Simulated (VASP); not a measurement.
# SiC in VASP: a series of runs

The runs below take SiC through single point, relaxation of the atoms, with PBEsol, r2SCAN, HSE06.

Everything below comes from runs of VASP 6.6.1. Logs are shortened: lines on timing, memory, paths and dates and some standing lists are left out, and cuts for length are marked.

## 1. The cell of the first run

The cell holds a slab with vacuum, 2 atoms: a = 3.147 Å, b = 3.147 Å, c = 15.000 Å, α = 90.00°, β = 90.00°, γ = 120.00°.

## 2. Single point, PBEsol

Contents of INCAR:

```
SYSTEM = SiC
PREC = Accurate ; ENCUT = 520
EDIFF = 1E-6 ; ISMEAR = -1
SIGMA = 0.05 ; LREAL = .FALSE.
LASPH = .TRUE. ; NELM = 120
ALGO = Normal ; ISIF = 2
LWAVE = .FALSE. ; LCHARG = .FALSE.
GGA = PS ; NBANDS = 11
GGA_COMPAT = .FALSE. ; NELMDL = -8
```

Contents of KPOINTS:

```
regular mesh
0
G
  9 9 1
  0 0 0
```

Contents of POSCAR:

```
SiC
1.0
    3.1470750591      0.0000002887      0.0000000000
   -1.5735377796      2.7254468045      0.0000000000
    0.0000000000      0.0000000000     15.0000000000
Si C
1 1
Direct
    0.3333330000      0.6666670000      0.5000000000
    0.6666670000      0.3333330000      0.5000000000
```

Potentials or basis: VASP PAW PBE potentials, release 64 (Si, C).

Run with:

```bash
> cat potpaw_PBE.64/Si/POTCAR potpaw_PBE.64/C/POTCAR > POTCAR
> mpirun -np 1 vasp_std > vasp.out
```

OUTCAR:

```text
SYSTEM = SiC
   PREC = Accurate
   ENCUT = 520
   EDIFF = 1E-6
   ISMEAR = -1
   LREAL = .FALSE.
   LASPH = .TRUE.
   NELM = 120
   ISIF = 2
   GGA = PS
   NELMDL = -8

 ion  position               nearest neighbor table
   1  0.333  0.667  0.500-   2 1.82   2 1.82   2 1.82
   2  0.667  0.333  0.500-   1 1.82   1 1.82   1 1.82

  LATTYP: Found a hexagonal cell.
 ALAT       =     3.1470750591
 C/A-ratio  =     4.7663305508

  Lattice vectors:

 A1 = (   3.1470750591,   0.0000002887,   0.0000000000)
 A2 = (  -1.5735377796,   2.7254468045,   0.0000000000)
 A3 = (   0.0000000000,   0.0000000000,  15.0000000000)

Analysis of symmetry for initial positions (statically):
=====================================================================
 Subroutine PRICEL returns:
 Original cell was already a primitive cell.

 Routine SETGRP: Setting up the symmetry group for a
 hexagonal supercell.

 Subroutine GETGRP returns: Found 12 space group operations
 (whereof 12 operations were pure point group operations)
 out of a pool of 24 trial point group operations.

The static configuration has the point symmetry D_3h.

Analysis of symmetry for dynamics (positions and initial velocities):
=====================================================================
 Subroutine PRICEL returns:
 Original cell was already a primitive cell.

 Routine SETGRP: Setting up the symmetry group for a
 hexagonal supercell.

 Subroutine GETGRP returns: Found 12 space group operations
 (whereof 12 operations were pure point group operations)
 out of a pool of 24 trial point group operations.

The dynamic configuration has the point symmetry D_3h.

 Subroutine INISYM returns: Found 12 space group operations
 (whereof 12 operations are pure point group operations),
 and found     1 'primitive' translations

----------------------------------------------------------------------------------------

                                     Primitive cell

  volume of cell :     128.6578

  direct lattice vectors                    reciprocal lattice vectors
     3.147075059  0.000000289  0.000000000     0.317755353  0.183456178  0.000000000
    -1.573537780  2.725446805  0.000000000    -0.000000034  0.366912297  0.000000000
     0.000000000  0.000000000 15.000000000     0.000000000  0.000000000  0.066666667

  length of vectors
     3.147075059  3.147075059 15.000000000     0.366912297  0.366912297  0.066666667

  position of ions in fractional coordinates (direct lattice)
     0.333333000  0.666667000  0.500000000
     0.666667000  0.333333000  0.500000000

  ion indices of the primitive-cell ions
   primitive index   ion index
                 1           1
                 2           2

----------------------------------------------------------------------------------------

 KPOINTS: regular mesh

Automatic generation of k-mesh.
 Grid dimensions read from file:
 generate k-points for:    9    9    1

 Generating k-lattice:

  Cartesian coordinates                     Fractional coordinates (reciprocal lattice)
     0.035306150  0.020384020  0.000000000     0.111111111  0.000000000  0.000000000
    -0.000000004  0.040768033  0.000000000     0.000000000  0.111111111  0.000000000
     0.000000000  0.000000000  0.066666667     0.000000000  0.000000000  1.000000000

  Length of vectors
     0.040768033  0.040768033  0.066666667

  Shift w.r.t. Gamma in fractional coordinates (k-lattice)
     0.000000000  0.000000000  0.000000000

 Subroutine IBZKPT returns following result:
 ===========================================

 Found     12 irreducible k-points:

 Following reciprocal coordinates:
            Coordinates               Weight
  0.000000  0.000000  0.000000      1.000000
  0.111111  0.000000  0.000000      6.000000
  0.222222  0.000000  0.000000      6.000000
  0.333333  0.000000  0.000000      6.000000
  0.444444  0.000000  0.000000      6.000000
  0.111111  0.111111  0.000000      6.000000
  0.222222  0.111111  0.000000     12.000000
  0.333333  0.111111  0.000000     12.000000
  0.444444  0.111111  0.000000      6.000000
  0.222222  0.222222  0.000000      6.000000
  0.333333  0.222222  0.000000     12.000000
  0.333333  0.333333  0.000000      2.000000
   k-points           NKPTS =     12   k-points in BZ     NKDIM =     12   number of bands    NBANDS=     11
   number of dos      NEDOS =    301   number of ions     NIONS =      2
   total plane-waves  NPLWV =  64512
   dimension x,y,z NGX =    24 NGY =   24 NGZ =  112
   dimension x,y,z NGXF=    48 NGYF=   48 NGZF=  224
   ions per type =               1   1
   NGX,Y,Z   is equivalent  to a cutoff of  12.68, 12.68, 12.41 a.u.
   NGXF,Y,Z  is equivalent  to a cutoff of  25.36, 25.36, 24.83 a.u.
 SYSTEM =  SiC
   PREC   = accura    normal or accurate (medium, high low for compatibility)
   ISTART =      0    job   : 0-new  1-cont  2-samecut
   ICHARG =      2    charge: 1-file 2-atom 10-const
   ISPIN  =      1    spin polarized calculation?
   LNONCOLLINEAR =      F non collinear calculations
   LSORBIT =      F    spin-orbit coupling
   LASPH  =      T    aspherical Exc in radial PAW
   ENCUT  =  520.0 eV  38.22 Ry    6.18 a.u.   5.85  5.85 27.89*2*pi/ulx,y,z
   NELM   =    120;   NELMIN=  2; NELMDL= -8     # of ELM steps
   EDIFF  = 0.1E-05   stopping-criterion for ELM
   LREAL  =      F    real-space projection
   EDIFFG = 0.1E-04   stopping-criterion for IOM
   NSW    =      0    number of steps for IOM
   IBRION =     -1    ionic relax: 0-MD 1-quasi-New 2-CG
   NFREE  =      0    steps in history (QN), initial steepest desc. (CG)
   ISIF   =      2    stress and relaxation
   ISYM   =      2    0-nonsym 1-usesym 2-fastsym
   POTIM  = 0.5000    time-step for ionic-motion
   TEBEG  =    0.0;   TEEND  =   0.0 temperature during run
   PSTRESS=    0.0 pullay stress
   NELECT =       8.0000    total number of electrons
   NUPDOWN=      -1.0000    fix difference up-down
   EMIN   =  10.00;   EMAX   =-10.00  energy-range for DOS
   EFERMI =   0.00;   METHOD = LEGACY
   ISMEAR =    -1;   SIGMA  =   0.05  broadening in eV -4-tet -1-fermi 0-gaus
   EFERMI_NEDOS =   21; number of points for ismear=-14 and -15
   IALGO  =     38    algorithm
   IMIX   =      4    mixing-type and parameters
     AMIX     =   0.40;   BMIX     =  1.00
     AMIX_MAG =   1.60;   BMIX_MAG =  1.00
  volume/ion in A,a.u.               =      64.33       434.11
  Fermi-wavevector in a.u.,A,eV,Ry     =   0.648574  1.225627  5.723265  0.420648
  Thomas-Fermi vector in A             =   1.717250
   LORBIT       =      0    0 simple, 1 ext, 2 COOP (PROOUT), +10 PAW based schemes
   GGA     = PS    functional components
   LHFCALC =     F    Hartree Fock is set to
   AEXX    =    0.0000 exact exchange contribution
   IVDW    =     0    specifies the selected vdW correction
   LEPSILON=     F    determine dielectric tensor
   LRPA    =     F    only Hartree local field effects (RPA)
 non-spin polarized calculation
  energy-cutoff  :      520.00
  volume of cell :      128.66
 maximum number of plane-waves:      3490
 NGX is ok and might be reduce to    24
   NGX = 11   NGY = 11   NGZ = 55

 number of electron       8.0000001 magnetization

 Free energy of the ion-electron system (eV)
  ---------------------------------------------------
  ext. energy  EPLUGINS =         0.00000000
  ---------------------------------------------------
  free energy    TOTEN  =       -14.65438875 eV

  energy without entropy =      -14.65438875  energy(sigma->0) =      -14.65438875

 E-fermi :  -1.9530     XC(G=0):  -2.8598

 val. band max:       -2.9671325231   @ k =   0.3333   0.3333   0.0000
 cond. band min:      -0.5892064200   @ k =   0.3333   0.3333   0.0000
 fundamental gap:      2.3779261030
 Fermi energy:        -1.9529783815

 k-point     1 :       0.0000    0.0000    0.0000
  band No.  band energies     occupation
      1     -16.4357      2.00000
      2      -6.6223      2.00000
      3      -4.3423      2.00000
      4      -4.3422      2.00000
      5       0.0542      0.00000
      6       2.0057      0.00000
      7       2.1973      0.00000
      8       3.3325      0.00000
      9       4.1354      0.00000
     10       4.1355      0.00000
     11       4.2454      0.00000

 k-point     2 :       0.1111    0.0000    0.0000
  band No.  band energies     occupation
      1     -16.2399      2.00000
      2      -6.4171      2.00000
      3      -5.1986      2.00000
      4      -4.5713      2.00000
      5       0.3943      0.00000
      6       2.2104      0.00000
      7       2.4638      0.00000
      8       3.4062      0.00000
      9       4.0558      0.00000
     10       4.2515      0.00000
     11       4.7508      0.00000

 k-point     3 :       0.2222    0.0000    0.0000
  band No.  band energies     occupation
      1     -15.6650      2.00000
      2      -7.0069      2.00000
      3      -5.8142      2.00000
      4      -5.0690      2.00000
      5       0.9521      0.00000
      6       2.5304      0.00000
      7       2.5466      0.00000
      8       3.4931      0.00000
      9       3.7588      0.00000
     10       5.0918      0.00000
     11       5.9040      0.00000
[... 99 lines left out ...]
 k-point    11 :       0.3333    0.2222    0.0000
  band No.  band energies     occupation
      1     -13.3917      2.00000
      2     -10.1866      2.00000
      3      -7.7821      2.00000
      4      -3.4050      2.00000
      5      -0.2815      0.00000
      6       3.1262      0.00000
      7       4.4700      0.00000
      8       4.9084      0.00000
      9       6.6505      0.00000
     10       6.9911      0.00000
     11       7.5238      0.00000

 k-point    12 :       0.3333    0.3333    0.0000
  band No.  band energies     occupation
      1     -13.0142      2.00000
      2     -10.2402      2.00000
      3      -8.5303      2.00000
      4      -2.9671      2.00000
      5      -0.5892      0.00000
      6       3.8049      0.00000
      7       3.9706      0.00000
      8       5.5282      0.00000
      9       7.4421      0.00000
     10       8.4432      0.00000
     11       8.5058      0.00000

------------------------ aborting loop because EDIFF is reached ----------------------------------------

  FORCE on cell =-STRESS in cart. coord.  units (eV):
  Direction    XX          YY          ZZ          XY          YZ          ZX
  --------------------------------------------------------------------------------------
  -------------------------------------------------------------------------------------
  Total       -2.2466487     -2.2466487     -0.0052915      0.0000000      0.0000000      0.0000000
  in kB      -27.9775487    -27.9775487     -0.0658955      0.0000000      0.0000000      0.0000000
  external PRESSURE =     -18.6736643 kB  Pullay stress =       0.0000000 kB

 VOLUME and BASIS-vectors are now :
 -----------------------------------------------------------------------------
  energy-cutoff  :      520.00
  volume of cell :      128.66
      direct lattice vectors                 reciprocal lattice vectors
     3.147075059  0.000000289  0.000000000     0.317755353  0.183456178  0.000000000
    -1.573537780  2.725446805  0.000000000    -0.000000034  0.366912297  0.000000000
     0.000000000  0.000000000 15.000000000     0.000000000  0.000000000  0.066666667

 POSITION                                       TOTAL-FORCE (eV/Angst)
 -----------------------------------------------------------------------------------
     -0.00000      1.81697      7.50000        -0.000000      0.000000      0.000000
      1.57354      0.90848      7.50000         0.000000     -0.000000      0.000000
 -----------------------------------------------------------------------------------
    total drift:                               -0.000556      0.000321      0.000000

  FREE ENERGIE OF THE ION-ELECTRON SYSTEM (eV)
  ---------------------------------------------------
  free  energy   TOTEN  =       -14.6543887512 eV

  energy  without entropy=      -14.6543887511  energy(sigma->0) =      -14.65438875
```

It took 16 s on 1 thread of Intel Xeon Platinum 8488C (Sapphire Rapids), shared host; peak memory 0.23 GiB.

Results:

```yaml
Free_energy: -14.6544 eV
Band_gap_on_the_k_mesh: 2.38 eV, direct
```

Caveat: the PAW data sets were made with another functional, which shifts forces and pressure a little.

## 3. Single point, r2SCAN

Contents of POSCAR:

```
SiC
1.0
    3.1470750000      0.0000000000      0.0000000000
   -1.5735380000      2.7254470000      0.0000000000
    0.0000000000      0.0000000000     15.0000000000
Si C
1 1
Direct
    0.3333330000      0.6666670000      0.5000000000
    0.6666670000      0.3333330000      0.5000000000
```

Contents of INCAR.step1:

```
ALGO = Normal
EDIFF = 1E-5
ENCUT = 580
GGA = PE
GGA_COMPAT = F
ISMEAR = -1
LASPH = T
LCHARG = F
LREAL = F
LWAVE = T
NBANDS = 11
NELM = 120
NELMDL = -8
PREC = Accurate
SIGMA = 0.05
```

Contents of INCAR.step2:

```
ALGO = Normal
EDIFF = 1E-6
ENCUT = 580
GGA_COMPAT = F
ISIF = 2
ISMEAR = -1
ISTART = 1
LASPH = T
LCHARG = T
LELF = T
LMIXTAU = T
LREAL = F
LVHAR = T
LWAVE = F
METAGGA = R2SCAN
NBANDS = 11
NELM = 120
PREC = Accurate
SIGMA = 0.05
```

Contents of KPOINTS:

```
k-points
0
Gamma
  6 6 1
```

Potentials or basis: VASP PAW PBE potentials, release 64 (Si, C).

Run with:

```bash
> cat potpaw_PBE.64/Si/POTCAR potpaw_PBE.64/C/POTCAR > POTCAR
> cp INCAR.step1 INCAR
> mpirun -np 1 vasp_std > vasp.out
> cp INCAR.step2 INCAR
> mpirun -np 1 vasp_std > vasp.out
```

Run time: 40 s. Hardware: 1 thread of Intel Xeon Platinum 8488C (Sapphire Rapids), shared host; peak memory 0.3 GiB.

Results (log left out):

```yaml
Free_energy: -18.1431 eV
Band_gap_on_the_k_mesh: 2.67 eV, direct
```

Levels at points of the mesh, in eV from the valence-band top:
```
           k point  band 1  band 2  band 3  band 4  band 5  band 6  band 7  band 8
(0.00, 0.00, 0.00)  -14.25   -3.82   -1.46   -1.46    3.34    5.34    5.41    6.70
(0.50, 0.00, 0.00)  -11.38   -8.08   -3.02   -0.71    2.71    4.01    8.45    9.55
```

Caveat: the PAW data sets were made with another functional, which shifts forces and pressure a little.

## 4. Single point, HSE06

POSCAR is that of step 3.

Contents of INCAR.step1:

```
SYSTEM = SiC
PREC = Accurate
ENCUT = 520
EDIFF = 1E-5
ISMEAR = -1
SIGMA = 0.05
LREAL = .FALSE.
LASPH = .TRUE.
NELM = 120
ALGO = Normal
ISIF = 2
LWAVE = .TRUE.
LCHARG = .FALSE.
GGA = PE
NBANDS = 11
GGA_COMPAT = .FALSE.
NELMDL = -8
```

Contents of INCAR.step2:

```
SYSTEM = SiC
PREC = Accurate
ENCUT = 520
EDIFF = 1E-6
ISMEAR = -1
SIGMA = 0.05
LREAL = .FALSE.
LASPH = .TRUE.
NELM = 120
ALGO = Normal
ISIF = 2
LWAVE = .FALSE.
LCHARG = .FALSE.
GGA = PE
LHFCALC = .TRUE.
HFSCREEN = 0.2079
PRECFOCK = Normal
ISTART = 1
NBANDS = 11
GGA_COMPAT = .FALSE.
```

Contents of KPOINTS:

```
regular mesh
0
G
  6 6 1
  0 0 0
```

Run with:

```bash
> cat potpaw_PBE.64/Si/POTCAR potpaw_PBE.64/C/POTCAR > POTCAR
> cp INCAR.step1 INCAR
> mpirun -np 1 vasp_std > vasp.out
> cp INCAR.step2 INCAR
> mpirun -np 1 vasp_std > vasp.out
```

Wall time 92 s (1 thread of Intel Xeon Platinum 8488C (Sapphire Rapids), shared host); peak memory 0.34 GiB.

The run converged. Its results:

```yaml
Free_energy: -16.2185 eV
Band_gap_on_the_k_mesh: 3.21 eV, direct
```

Levels at points of the mesh, in eV from the valence-band top:
```csv
k point,band 2,band 3,band 4,band 5,band 6,band 7
"(0.00, 0.00, 0.00)",-4.08,-1.66,-1.66,3.74,5.37,5.50
"(0.50, 0.00, 0.00)",-8.66,-3.30,-0.76,3.22,4.53,8.75
```

Caveat: the PAW data sets were made with another functional, which shifts forces and pressure a little.

## 5. Relaxation of the atoms, PBEsol

Contents of INCAR:

```
PREC = Accurate
ENCUT = 520
EDIFF = 1E-7
ISMEAR = -1
SIGMA = 0.05
LREAL = False
LASPH = True
NELM = 120
ALGO = Normal
ISIF = 2
LWAVE = False
LCHARG = False
GGA = PS
IBRION = 2
NSW = 100
EDIFFG = -0.03
GGA_COMPAT = False
NELMIN = 4
NELMDL = -8
```

Contents of KPOINTS:

```
Automatic mesh
0
Gamma
  9 9 1
```

POSCAR is that of step 4.

Run with:

```bash
> cat potpaw_PBE.64/Si/POTCAR potpaw_PBE.64/C/POTCAR > POTCAR
> mpirun -np 1 vasp_std > vasp.out
```

It took 14 s on 1 thread of Intel Xeon Platinum 8488C (Sapphire Rapids), shared host; peak memory 0.23 GiB.

Results (log left out):

| Quantity | Value |
| --- | --- |
| Free energy | -14.6544 eV |
| Band gap on the k mesh | 2.38 eV, direct |

Final structure:
```xyz
2
Lattice="3.1471 0.0000 0.0000 -1.5735 2.7254 0.0000 0.0000 0.0000 15.0000" Properties=species:S:1:pos:R:3 pbc="T T T"
Si    0.0000    1.8170    7.5000
C     1.5735    0.9085    7.5000
```

Levels at points of the mesh, in eV from the valence-band top:
```
           k point  band 1  band 2  band 3  band 4  band 5  band 6  band 7  band 8
(0.00, 0.00, 0.00)  -13.47   -3.66   -1.38   -1.38    3.02    4.97    5.16    6.31
```

Caveat: the relaxation stopped at its first step, so nothing moved; the PAW data sets were made with another functional, which shifts forces and pressure a little.

## 6. The runs side by side

```tsv
task	level	cell	k mesh	cutoff (eV)	grid for exact exchange (PRECFOCK)	screening parameter	gap on the mesh (eV)
single point	PBEsol	as given	9 × 9 × 1	520	-	-	2.38
single point	r2SCAN	as given	6 × 6 × 1	580	-	-	2.67
single point	HSE06	as given	6 × 6 × 1	520	Normal	0.2079 1/Å	3.21
relaxation of the atoms	PBEsol	atoms relaxed	9 × 9 × 1	520	-	-	2.38
```

Alike in all rows: potentials or basis VASP PAW PBE potentials, release 64 (Si, C); no spin polarisation; smearing fermi-dirac 0.05 eV.

On the cell as given the gap runs from 2.38 eV (PBEsol) to 3.21 eV (HSE06); the meshes differ, which moves gaps too.

Caveats: the PAW data sets were made with another functional, which shifts forces and pressure a little; the relaxation stopped at its first step, so nothing moved (some runs).

Total energies depend on the potentials used, so only differences within one code and one set of settings carry meaning.
